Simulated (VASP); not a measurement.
# W (P6_3/mmc) in VASP: single point with PBE

Aim: the single point of W with PBE.

All numbers are computed with VASP 6.6.1; they aren't measurements. Logs are shortened: lines on timing, memory, paths and dates and some standing lists are left out, and cuts for length are marked.

## 1. The cell of the first run

Symmetry: P6_3/mmc, No. 194, hexagonal system. The conventional cell has a = 2.777 Å, b = 2.777 Å, c = 4.947 Å, α = 90.00°, β = 90.00°, γ = 120.00°. W (site symmetry -6m2) has 12 W at 2.78 to 2.95 Å within 3.7 Å.

This isn't the form of W at room conditions, which is bcc.

## 2. Single point, PBE

Contents of INCAR:

```
PREC = Accurate
ENCUT = 500
EDIFF = 1E-6
ISMEAR = -1
SIGMA = 0.05
LREAL = False
LASPH = True
NELM = 120
ALGO = Normal
ISIF = 2
LWAVE = False
LCHARG = False
GGA = PE
NBANDS = 21
GGA_COMPAT = False
```

Contents of KPOINTS:

```
regular mesh
0
Gamma
  17 17 9
```

Contents of POSCAR:

```
W
1.0
    2.7768047177      0.0000000000      0.0000000000
   -1.3884023589      2.4047834269      0.0000000000
    0.0000000000      0.0000000000      4.9469378893
W
2
Direct
    0.3333333333      0.6666666667      0.2500000000
    0.6666666667      0.3333333333      0.7500000000
```

Potentials or basis: VASP PAW PBE potentials, release 64 (W_sv).

Launch:

```
$ cat potpaw_PBE.64/W_sv/POTCAR > POTCAR
$ mpirun -np 1 vasp_std > vasp.out
```

OUTCAR:

```text
PREC = Accurate
   ENCUT = 500
   EDIFF = 1E-6
   ISMEAR = -1
   LREAL = False
   LASPH = True
   NELM = 120
   ISIF = 2
   GGA = PE

 ion  position               nearest neighbor table
   1  0.333  0.667  0.250-   2 2.95   2 2.95   2 2.95   2 2.95   2 2.95   2 2.95
   2  0.667  0.333  0.750-   1 2.95   1 2.95   1 2.95   1 2.95   1 2.95   1 2.95

  LATTYP: Found a hexagonal cell.
 ALAT       =     2.7768047177
 C/A-ratio  =     1.7815217101

  Lattice vectors:

 A1 = (   2.7768047177,   0.0000000000,   0.0000000000)
 A2 = (  -1.3884023589,   2.4047834269,   0.0000000000)
 A3 = (   0.0000000000,   0.0000000000,   4.9469378893)

Analysis of symmetry for initial positions (statically):
=====================================================================
 Subroutine PRICEL returns:
 Original cell was already a primitive cell.

 Routine SETGRP: Setting up the symmetry group for a
 hexagonal supercell.

 Subroutine GETGRP returns: Found 24 space group operations
 (whereof 12 operations were pure point group operations)
 out of a pool of 24 trial point group operations.

The static configuration has the point symmetry D_3d.
 The point group associated with its full space group is D_6h.

Analysis of symmetry for dynamics (positions and initial velocities):
=====================================================================
 Subroutine PRICEL returns:
 Original cell was already a primitive cell.

 Routine SETGRP: Setting up the symmetry group for a
 hexagonal supercell.

 Subroutine GETGRP returns: Found 24 space group operations
 (whereof 12 operations were pure point group operations)
 out of a pool of 24 trial point group operations.

The dynamic configuration has the point symmetry D_3d.
 The point group associated with its full space group is D_6h.

 Subroutine INISYM returns: Found 24 space group operations
 (whereof 12 operations are pure point group operations),
 and found     1 'primitive' translations

----------------------------------------------------------------------------------------

                                     Primitive cell

  volume of cell :      33.0337

  direct lattice vectors                    reciprocal lattice vectors
     2.776804718  0.000000000  0.000000000     0.360126153  0.207918931  0.000000000
    -1.388402359  2.404783427  0.000000000     0.000000000  0.415837862  0.000000000
     0.000000000  0.000000000  4.946937889     0.000000000  0.000000000  0.202145251

  length of vectors
     2.776804718  2.776804718  4.946937889     0.415837862  0.415837862  0.202145251

  position of ions in fractional coordinates (direct lattice)
     0.333333333  0.666666667  0.250000000
     0.666666667  0.333333333  0.750000000

  ion indices of the primitive-cell ions
   primitive index   ion index
                 1           1
                 2           2

----------------------------------------------------------------------------------------

 KPOINTS: regular mesh

Automatic generation of k-mesh.
 Grid dimensions read from file:
 generate k-points for:   17   17    9

 Generating k-lattice:

  Cartesian coordinates                     Fractional coordinates (reciprocal lattice)
     0.021183891  0.012230525  0.000000000     0.058823529  0.000000000  0.000000000
     0.000000000  0.024461051  0.000000000     0.000000000  0.058823529  0.000000000
     0.000000000  0.000000000  0.022460583     0.000000000  0.000000000  0.111111111

  Length of vectors
     0.024461051  0.024461051  0.022460583

  Shift w.r.t. Gamma in fractional coordinates (k-lattice)
     0.000000000  0.000000000  0.000000000

 Subroutine IBZKPT returns following result:
 ===========================================

 Found    165 irreducible k-points:

 Following reciprocal coordinates:
            Coordinates               Weight
  0.000000  0.000000  0.000000      1.000000
  0.058824  0.000000  0.000000      6.000000
  0.117647 -0.000000  0.000000      6.000000
  0.176471 -0.000000  0.000000      6.000000
  0.235294 -0.000000  0.000000      6.000000
  0.294118  0.000000  0.000000      6.000000
[... 16 lines left out ...]
  0.411765  0.117647  0.000000     12.000000
  0.176471  0.176471  0.000000      6.000000
 [... further k-points ...]
   k-points           NKPTS =    165   k-points in BZ     NKDIM =    165   number of bands    NBANDS=     21
   number of dos      NEDOS =    301   number of ions     NIONS =      2
   total plane-waves  NPLWV =  14400
   dimension x,y,z NGX =    20 NGY =   20 NGZ =   36
   dimension x,y,z NGXF=    40 NGYF=   40 NGZF=   72
   ions per type =               2
   NGX,Y,Z   is equivalent  to a cutoff of  11.97, 11.97, 12.10 a.u.
   NGXF,Y,Z  is equivalent  to a cutoff of  23.95, 23.95, 24.20 a.u.
 SYSTEM =  unknown system
   PREC   = accura    normal or accurate (medium, high low for compatibility)
   ISTART =      0    job   : 0-new  1-cont  2-samecut
   ICHARG =      2    charge: 1-file 2-atom 10-const
   ISPIN  =      1    spin polarized calculation?
   LNONCOLLINEAR =      F non collinear calculations
   LSORBIT =      F    spin-orbit coupling
   LASPH  =      T    aspherical Exc in radial PAW
   ENCUT  =  500.0 eV  36.75 Ry    6.06 a.u.   5.06  5.06  9.02*2*pi/ulx,y,z
   NELM   =    120;   NELMIN=  2; NELMDL= -5     # of ELM steps
   EDIFF  = 0.1E-05   stopping-criterion for ELM
   LREAL  =      F    real-space projection
   EDIFFG = 0.1E-04   stopping-criterion for IOM
   NSW    =      0    number of steps for IOM
   IBRION =     -1    ionic relax: 0-MD 1-quasi-New 2-CG
   NFREE  =      0    steps in history (QN), initial steepest desc. (CG)
   ISIF   =      2    stress and relaxation
   ISYM   =      2    0-nonsym 1-usesym 2-fastsym
   POTIM  = 0.5000    time-step for ionic-motion
   TEBEG  =    0.0;   TEEND  =   0.0 temperature during run
   PSTRESS=    0.0 pullay stress
   NELECT =      28.0000    total number of electrons
   NUPDOWN=      -1.0000    fix difference up-down
   EMIN   =  10.00;   EMAX   =-10.00  energy-range for DOS
   EFERMI =   0.00;   METHOD = LEGACY
   ISMEAR =    -1;   SIGMA  =   0.05  broadening in eV -4-tet -1-fermi 0-gaus
   EFERMI_NEDOS =   21; number of points for ismear=-14 and -15
   IALGO  =     38    algorithm
   IMIX   =      4    mixing-type and parameters
     AMIX     =   0.40;   BMIX     =  1.00
     AMIX_MAG =   1.60;   BMIX_MAG =  1.00
  volume/ion in A,a.u.               =      16.52       111.46
  Fermi-wavevector in a.u.,A,eV,Ry     =   1.549322  2.927793 32.659391  2.400398
  Thomas-Fermi vector in A             =   2.654145
   LORBIT       =      0    0 simple, 1 ext, 2 COOP (PROOUT), +10 PAW based schemes
   GGA     = PE    functional components
   LHFCALC =     F    Hartree Fock is set to
   AEXX    =    0.0000 exact exchange contribution
   IVDW    =     0    specifies the selected vdW correction
   LEPSILON=     F    determine dielectric tensor
   LRPA    =     F    only Hartree local field effects (RPA)
 non-spin polarized calculation
  energy-cutoff  :      500.00
  volume of cell :       33.03
 maximum number of plane-waves:       853
   NGX = 11   NGY = 11   NGZ = 19

 number of electron      28.0000008 magnetization

 Free energy of the ion-electron system (eV)
  ---------------------------------------------------
  ext. energy  EPLUGINS =         0.00000000
  ---------------------------------------------------
  free energy    TOTEN  =       -24.91589230 eV

  energy without entropy =      -24.89748506  energy(sigma->0) =      -24.90668868

 E-fermi :  10.5057     XC(G=0): -13.3910

 val. band max:       10.5034426121   @ k =   0.1176  -0.0000   0.3333
 cond. band min:      10.5101096502   @ k =   0.0588   0.0000   0.1111
 fundamental gap:      0.0066670381
 Fermi energy:        10.5056618177

 k-point     1 :       0.0000    0.0000    0.0000
  band No.  band energies     occupation
      1     -63.2811      2.00000
      2     -63.2119      2.00000
      3     -27.9906      2.00000
      4     -27.0961      2.00000
      5     -26.9040      2.00000
      6     -26.9040      2.00000
[... 13 lines left out ...]
     20      14.7543      0.00000
     21      19.2214      0.00000

 k-point     2 :       0.0588    0.0000    0.0000
  band No.  band energies     occupation
      1     -63.2772      2.00000
      2     -63.2090      2.00000
      3     -27.9784      2.00000
      4     -27.0975      2.00000
      5     -26.9438      2.00000
      6     -26.9148      2.00000
[... 13 lines left out ...]
     20      15.1338      0.00000
     21      19.2000      0.00000

 k-point     3 :       0.1176   -0.0000    0.0000
  band No.  band energies     occupation
      1     -63.2661      2.00000
      2     -63.2011      2.00000
      3     -27.9431      2.00000
      4     -27.1020      2.00000
      5     -27.0574      2.00000
      6     -26.9683      2.00000
[... 13 lines left out ...]
     20      16.0067      0.00000
     21      19.1087      0.00000

 k-point     4 :       0.1765   -0.0000    0.0000
  band No.  band energies     occupation
      1     -63.2491      2.00000
      2     -63.1890      2.00000
      3     -27.8874      2.00000
      4     -27.2279      2.00000
      5     -27.1381      2.00000
      6     -27.1108      2.00000
[... 13 lines left out ...]
     20      17.0716      0.00000
     21      18.9119      0.00000

 k-point     5 :       0.2353   -0.0000    0.0000
  band No.  band energies     occupation
      1     -63.2283      2.00000
      2     -63.1748      2.00000
      3     -27.8158      2.00000
      4     -27.4306      2.00000
      5     -27.3363      2.00000
      6     -27.1254      2.00000
[... 13 lines left out ...]
     20      18.1767      0.00000
     21      18.6293      0.00000

 k-point     6 :       0.2941    0.0000    0.0000
  band No.  band energies     occupation
      1     -63.2061      2.00000
      2     -63.1606      2.00000
      3     -27.7347      2.00000
      4     -27.6369      2.00000
      5     -27.5350      2.00000
      6     -27.1473      2.00000
[... 13 lines left out ...]
     20      18.3602      0.00000
     21      19.2213      0.00000

 k-point     7 :       0.3529    0.0000    0.0000
  band No.  band energies     occupation
      1     -63.1855      2.00000
      2     -63.1485      2.00000
      3     -27.8193      2.00000
      4     -27.7087      2.00000
      5     -27.6519      2.00000
      6     -27.1766      2.00000
[... 13 lines left out ...]
     20      18.2853      0.00000
     21      20.1141      0.00000
[... 291 lines left out ...]
      1     -63.1992      2.00000
      2     -63.1563      2.00000
      3     -27.7083      2.00000
      4     -27.6363      2.00000
      5     -27.5699      2.00000
      6     -27.1555      2.00000
[... 13 lines left out ...]
     20      18.4890      0.00000
     21      19.9258      0.00000

 k-point    21 :       0.2941    0.1176    0.0000
  band No.  band energies     occupation
      1     -63.1797      2.00000
      2     -63.1453      2.00000
      3     -27.7980      2.00000
      4     -27.7065      2.00000
      5     -27.6278      2.00000
      6     -27.2163      2.00000
[... 13 lines left out ...]
     20      18.7772      0.00000
     21      20.9051      0.00000

 k-point    22 :       0.3529    0.1176    0.0000
  band No.  band energies     occupation
      1     -63.1641      2.00000
      2     -63.1379      2.00000
      3     -27.9178      2.00000
      4     -27.8078      2.00000
      5     -27.5552      2.00000
      6     -27.2662      2.00000
[... 13 lines left out ...]
     20      19.5557      0.00000
     21      20.5672      0.00000

 k-point    23 :       0.4118    0.1176    0.0000
  band No.  band energies     occupation
      1     -63.1550      2.00000
      2     -63.1346      2.00000
      3     -27.9814      2.00000
      4     -27.8618      2.00000
      5     -27.5073      2.00000
      6     -27.2928      2.00000
[... 13 lines left out ...]
     20      19.1494      0.00000
     21      20.7351      0.00000

 k-point    24 :       0.1765    0.1765    0.0000
  band No.  band energies     occupation
      1     -63.2011      2.00000
      2     -63.1575      2.00000
      3     -27.7158      2.00000
      4     -27.5716      2.00000
      5     -27.5713      2.00000
      6     -27.1529      2.00000
[... 13 lines left out ...]
     20      18.5471      0.00000
     21      19.9609      0.00000

 [... further k-points ...]

------------------------ aborting loop because EDIFF is reached ----------------------------------------

  FORCE on cell =-STRESS in cart. coord.  units (eV):
  Direction    XX          YY          ZZ          XY          YZ          ZX
  --------------------------------------------------------------------------------------
  -------------------------------------------------------------------------------------
  Total        0.0965855      0.0965855      0.0681730     -0.0000000      0.0000000      0.0000000
  in kB        4.6845144      4.6845144      3.3064747     -0.0000000      0.0000000      0.0000000
  external PRESSURE =       4.2251678 kB  Pullay stress =       0.0000000 kB

 VOLUME and BASIS-vectors are now :
 -----------------------------------------------------------------------------
  energy-cutoff  :      500.00
  volume of cell :       33.03
      direct lattice vectors                 reciprocal lattice vectors
     2.776804718  0.000000000  0.000000000     0.360126153  0.207918931  0.000000000
    -1.388402359  2.404783427  0.000000000     0.000000000  0.415837862  0.000000000
     0.000000000  0.000000000  4.946937889     0.000000000  0.000000000  0.202145251

 POSITION                                       TOTAL-FORCE (eV/Angst)
 -----------------------------------------------------------------------------------
     -0.00000      1.60319      1.23673         0.000000      0.000000      0.000000
      1.38840      0.80159      3.71020        -0.000000      0.000000      0.000000
 -----------------------------------------------------------------------------------
    total drift:                               -0.000000      0.000000     -0.000000

  FREE ENERGIE OF THE ION-ELECTRON SYSTEM (eV)
  ---------------------------------------------------
  free  energy   TOTEN  =       -24.9158923011 eV

  energy  without entropy=      -24.8974850591  energy(sigma->0) =      -24.90668868
```

It took 49 s on 1 thread of Intel Xeon (Emerald Rapids), shared host; peak memory 0.2 GiB.

Results:

| Item | Value |
| --- | --- |
| Free energy | -24.9159 eV |
| Pressure | 0.4 GPa |
| Band gap on the k mesh | zero (bands 14 and 15 overlap by 1.76 eV) |

Stress tensor (GPa, compression positive):
```
0.47 0.00 0.00
0.00 0.47 0.00
0.00 0.00 0.33
```

Caveat: spin-orbit coupling is left out, which moves the levels of the heavy elements.
